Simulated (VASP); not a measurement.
# Cl2O (antifluorite type) (Fm-3m) in VASP: a series of runs

The runs below take Cl2O (antifluorite type) through single point, with PBE.

All numbers are computed with VASP 6.6.1; they aren't measurements. Logs are shortened: lines on timing, memory, paths and dates and some standing lists are left out, and cuts for length are marked.

## 1. The cell of the first run

The structure is cubic, space group Fm-3m (No. 225). Conventional cell: a = 6.020 Å, b = 6.020 Å, c = 6.020 Å, α = 90.00°, β = 90.00°, γ = 90.00°. Cl (site symmetry -43m) has 4 O at 2.61 Å and 6 Cl at 3.01 Å within 3.4 Å. Within 3.4 Å of O (site symmetry m-3m) lie 8 Cl at 2.61 Å.

## 2. Single point, PBE

File INCAR:

```
SYSTEM = Cl2O
  PREC = Accurate
  ENCUT = 520
  EDIFF = 1E-6
  ISMEAR = -1
  SIGMA = 0.06122561905347299
  LREAL = .False.
  LASPH = .True.
  NELM = 80
  ALGO = Normal
  ISIF = 2
  LWAVE = .False.
  LCHARG = .False.
  GGA = PE
  NBANDS = 17
```

File KPOINTS:

```
Automatic mesh
0
Gamma
  16 16 16
  0 0 0
```

File POSCAR:

```
Cl2O
1.0
    0.0000000000      3.0101902494      3.0101902494
    3.0101902494      0.0000000000      3.0101902494
    3.0101902494      3.0101902494      0.0000000000
Cl O
2 1
Direct
    0.2500000000      0.2500000000      0.2500000000
    0.7500000000      0.7500000000      0.7500000000
    0.0000000000      0.0000000000      0.0000000000
```

Potentials or basis: VASP PAW PBE potentials, release 64 (Cl, O).

Run with:

```bash
> cat potpaw_PBE.64/Cl/POTCAR potpaw_PBE.64/O/POTCAR > POTCAR
> mpirun -np 1 vasp_std > vasp.out
```

OUTCAR:

```text
SYSTEM = Cl2O
   PREC = Accurate
   ENCUT = 520
   EDIFF = 1E-6
   ISMEAR = -1
   LREAL = .False.
   LASPH = .True.
   NELM = 80
   ISIF = 2
   GGA = PE

 ion  position               nearest neighbor table
   1  0.250  0.250  0.250-
   2  0.750  0.750  0.750-
   3  0.000  0.000  0.000-

  LATTYP: Found a face centered cubic cell.
 ALAT       =     6.0203804988

  Lattice vectors:

 A1 = (   0.0000000000,   3.0101902494,   3.0101902494)
 A2 = (   3.0101902494,   0.0000000000,   3.0101902494)
 A3 = (   3.0101902494,   3.0101902494,   0.0000000000)

Analysis of symmetry for initial positions (statically):
=====================================================================
 Subroutine PRICEL returns:
 Original cell was already a primitive cell.

 Routine SETGRP: Setting up the symmetry group for a
 face centered cubic supercell.

 Subroutine GETGRP returns: Found 48 space group operations
 (whereof 48 operations were pure point group operations)
 out of a pool of 48 trial point group operations.

The static configuration has the point symmetry O_h .

Analysis of symmetry for dynamics (positions and initial velocities):
=====================================================================
 Subroutine PRICEL returns:
 Original cell was already a primitive cell.

 Routine SETGRP: Setting up the symmetry group for a
 face centered cubic supercell.

 Subroutine GETGRP returns: Found 48 space group operations
 (whereof 48 operations were pure point group operations)
 out of a pool of 48 trial point group operations.

The dynamic configuration has the point symmetry O_h .

 Subroutine INISYM returns: Found 48 space group operations
 (whereof 48 operations are pure point group operations),
 and found     1 'primitive' translations

----------------------------------------------------------------------------------------

                                     Primitive cell

  volume of cell :      54.5521

  direct lattice vectors                    reciprocal lattice vectors
     0.000000000  3.010190249  3.010190249    -0.166102458  0.166102458  0.166102458
     3.010190249  0.000000000  3.010190249     0.166102458 -0.166102458  0.166102458
     3.010190249  3.010190249  0.000000000     0.166102458  0.166102458 -0.166102458

  length of vectors
     4.257051876  4.257051876  4.257051876     0.287697897  0.287697897  0.287697897

  position of ions in fractional coordinates (direct lattice)
     0.250000000  0.250000000  0.250000000
     0.750000000  0.750000000  0.750000000
     0.000000000  0.000000000  0.000000000

  ion indices of the primitive-cell ions
   primitive index   ion index
                 1           1
                 2           2
                 3           3

----------------------------------------------------------------------------------------

 KPOINTS: Automatic mesh

Automatic generation of k-mesh.
 Grid dimensions read from file:
 generate k-points for:   16   16   16

 Generating k-lattice:

  Cartesian coordinates                     Fractional coordinates (reciprocal lattice)
    -0.010381404  0.010381404  0.010381404     0.062500000  0.000000000  0.000000000
     0.010381404 -0.010381404  0.010381404     0.000000000  0.062500000  0.000000000
     0.010381404  0.010381404 -0.010381404     0.000000000  0.000000000  0.062500000

  Length of vectors
     0.017981119  0.017981119  0.017981119

  Shift w.r.t. Gamma in fractional coordinates (k-lattice)
     0.000000000  0.000000000  0.000000000

 Subroutine IBZKPT returns following result:
 ===========================================

 Found    145 irreducible k-points:

 Following reciprocal coordinates:
            Coordinates               Weight
  0.000000  0.000000  0.000000      1.000000
  0.062500  0.000000  0.000000      8.000000
  0.125000  0.000000  0.000000      8.000000
  0.187500  0.000000  0.000000      8.000000
  0.250000  0.000000  0.000000      8.000000
  0.312500  0.000000  0.000000      8.000000
[... 16 lines left out ...]
 -0.125000  0.062500  0.000000     24.000000
 -0.062500  0.062500  0.000000     12.000000
 [... further k-points ...]
   k-points           NKPTS =    145   k-points in BZ     NKDIM =    145   number of bands    NBANDS=     17
   number of dos      NEDOS =    301   number of ions     NIONS =      3
   total plane-waves  NPLWV =  32768
   dimension x,y,z NGX =    32 NGY =   32 NGZ =   32
   dimension x,y,z NGXF=    64 NGYF=   64 NGZF=   64
   ions per type =               2   1
   NGX,Y,Z   is equivalent  to a cutoff of  12.50, 12.50, 12.50 a.u.
   NGXF,Y,Z  is equivalent  to a cutoff of  24.99, 24.99, 24.99 a.u.
 SYSTEM =  Cl2O
   PREC   = accura    normal or accurate (medium, high low for compatibility)
   ISTART =      0    job   : 0-new  1-cont  2-samecut
   ICHARG =      2    charge: 1-file 2-atom 10-const
   ISPIN  =      1    spin polarized calculation?
   LNONCOLLINEAR =      F non collinear calculations
   LSORBIT =      F    spin-orbit coupling
   LASPH  =      T    aspherical Exc in radial PAW
   ENCUT  =  520.0 eV  38.22 Ry    6.18 a.u.   7.92  7.92  7.92*2*pi/ulx,y,z
   NELM   =     80;   NELMIN=  2; NELMDL= -5     # of ELM steps
   EDIFF  = 0.1E-05   stopping-criterion for ELM
   LREAL  =      F    real-space projection
   EDIFFG = 0.1E-04   stopping-criterion for IOM
   NSW    =      0    number of steps for IOM
   IBRION =     -1    ionic relax: 0-MD 1-quasi-New 2-CG
   NFREE  =      0    steps in history (QN), initial steepest desc. (CG)
   ISIF   =      2    stress and relaxation
   ISYM   =      2    0-nonsym 1-usesym 2-fastsym
   POTIM  = 0.5000    time-step for ionic-motion
   TEBEG  =    0.0;   TEEND  =   0.0 temperature during run
   PSTRESS=    0.0 pullay stress
   NELECT =      20.0000    total number of electrons
   NUPDOWN=      -1.0000    fix difference up-down
   EMIN   =  10.00;   EMAX   =-10.00  energy-range for DOS
   EFERMI =   0.00;   METHOD = LEGACY
   ISMEAR =    -1;   SIGMA  =   0.06  broadening in eV -4-tet -1-fermi 0-gaus
   EFERMI_NEDOS =   21; number of points for ismear=-14 and -15
   IALGO  =     38    algorithm
   IMIX   =      4    mixing-type and parameters
     AMIX     =   0.40;   BMIX     =  1.00
     AMIX_MAG =   1.60;   BMIX_MAG =  1.00
  volume/ion in A,a.u.               =      18.18       122.71
  Fermi-wavevector in a.u.,A,eV,Ry     =   1.171694  2.214181 18.678988  1.372867
  Thomas-Fermi vector in A             =   2.308134
   LORBIT       =      0    0 simple, 1 ext, 2 COOP (PROOUT), +10 PAW based schemes
   GGA     = PE    functional components
   LHFCALC =     F    Hartree Fock is set to
   AEXX    =    0.0000 exact exchange contribution
   IVDW    =     0    specifies the selected vdW correction
   LEPSILON=     F    determine dielectric tensor
   LRPA    =     F    only Hartree local field effects (RPA)
 non-spin polarized calculation
  energy-cutoff  :      520.00
  volume of cell :       54.55
 maximum number of plane-waves:      1486
   NGX = 15   NGY = 15   NGZ = 15

 number of electron      20.0000000 magnetization

 Free energy of the ion-electron system (eV)
  ---------------------------------------------------
  ext. energy  EPLUGINS =         0.00000000
  ---------------------------------------------------
  free energy    TOTEN  =        -3.98329161 eV

  energy without entropy =       -3.88761013  energy(sigma->0) =       -3.93545087

 E-fermi :   1.3958     XC(G=0):  -9.4222

 val. band max:        1.3948337891   @ k =  -0.2500   0.3750   0.1250
 cond. band min:       1.3993501961   @ k =  -0.1875   0.1250   0.0000
 fundamental gap:      0.0045164069
 Fermi energy:         1.3958087233

 k-point     1 :       0.0000    0.0000    0.0000
  band No.  band energies     occupation
      1     -15.9588      2.00000
      2     -12.7136      2.00000
      3     -11.7555      2.00000
      4      -1.5094      2.00000
      5      -1.5094      2.00000
      6      -1.5094      2.00000
[... 9 lines left out ...]
     16      12.5227      0.00000
     17      12.5227      0.00000

 k-point     2 :       0.0625    0.0000    0.0000
  band No.  band energies     occupation
      1     -15.9403      2.00000
      2     -12.7240      2.00000
      3     -11.7780      2.00000
      4      -1.6898      2.00000
      5      -1.5640      2.00000
      6      -1.5640      2.00000
[... 9 lines left out ...]
     16      12.5161      0.00000
     17      12.5685      0.00000

 k-point     3 :       0.1250    0.0000    0.0000
  band No.  band energies     occupation
      1     -15.8863      2.00000
      2     -12.7532      2.00000
      3     -11.8447      2.00000
      4      -1.9137      2.00000
      5      -1.6751      2.00000
      6      -1.6751      2.00000
[... 9 lines left out ...]
     16      12.5542      0.00000
     17      12.7108      0.00000

 k-point     4 :       0.1875    0.0000    0.0000
  band No.  band energies     occupation
      1     -15.8013      2.00000
      2     -12.7953      2.00000
      3     -11.9520      2.00000
      4      -2.0541      2.00000
      5      -1.7905      2.00000
      6      -1.7905      2.00000
[... 9 lines left out ...]
     16      12.7822      0.00000
     17      12.9665      0.00000
[... 343 lines left out ...]
      1     -15.7530      2.00000
      2     -12.8182      2.00000
      3     -12.0115      2.00000
      4      -2.1752      2.00000
      5      -1.9825      2.00000
      6      -1.6017      2.00000
[... 9 lines left out ...]
     16      13.0314      0.00000
     17      13.1479      0.00000

 k-point    23 :      -0.1250    0.0625    0.0000
  band No.  band energies     occupation
      1     -15.8456      2.00000
      2     -12.7746      2.00000
      3     -11.8942      2.00000
      4      -2.0452      2.00000
      5      -1.8964      2.00000
      6      -1.4639      2.00000
[... 9 lines left out ...]
     16      12.6473      0.00000
     17      12.8400      0.00000

 k-point    24 :      -0.0625    0.0625    0.0000
  band No.  band energies     occupation
      1     -15.9099      2.00000
      2     -12.7409      2.00000
      3     -11.8148      2.00000
      4      -1.8448      2.00000
      5      -1.7703      2.00000
      6      -1.4314      2.00000
[... 9 lines left out ...]
     16      12.5196      0.00000
     17      12.6438      0.00000

 [... further k-points ...]
[... 5 lines left out ...]
  --------------------------------------------------------------------------------------
  -------------------------------------------------------------------------------------
  Total       -0.0371713     -0.0371713     -0.0371713      0.0000000      0.0000000      0.0000000
  in kB       -1.0917074     -1.0917074     -1.0917074      0.0000000      0.0000000      0.0000000
  external PRESSURE =      -1.0917074 kB  Pullay stress =       0.0000000 kB

 VOLUME and BASIS-vectors are now :
 -----------------------------------------------------------------------------
  energy-cutoff  :      520.00
  volume of cell :       54.55
      direct lattice vectors                 reciprocal lattice vectors
     0.000000000  3.010190249  3.010190249    -0.166102458  0.166102458  0.166102458
     3.010190249  0.000000000  3.010190249     0.166102458 -0.166102458  0.166102458
     3.010190249  3.010190249  0.000000000     0.166102458  0.166102458 -0.166102458

 POSITION                                       TOTAL-FORCE (eV/Angst)
 -----------------------------------------------------------------------------------
      1.50510      1.50510      1.50510        -0.000000     -0.000000     -0.000000
      4.51529      4.51529      4.51529         0.000000      0.000000      0.000000
      0.00000      0.00000      0.00000         0.000000     -0.000000      0.000000
 -----------------------------------------------------------------------------------
    total drift:                                0.000000     -0.000000      0.000000

  FREE ENERGIE OF THE ION-ELECTRON SYSTEM (eV)
  ---------------------------------------------------
  free  energy   TOTEN  =        -3.9832916135 eV

  energy  without entropy=       -3.8876101278  energy(sigma->0) =       -3.93545087
```

Run time: 2.6 min. Hardware: 1 thread of Intel Xeon Platinum 8488C (Sapphire Rapids), shared host; peak memory 0.24 GiB.

What came out:

| Property | Result |
| --- | --- |
| Free energy | -3.9833 eV |
| Pressure | -0.1 GPa |
| Band gap on the k mesh | zero (bands 10 and 11 overlap by 0.31 eV) |

(Part 1 of 2 ends here.)
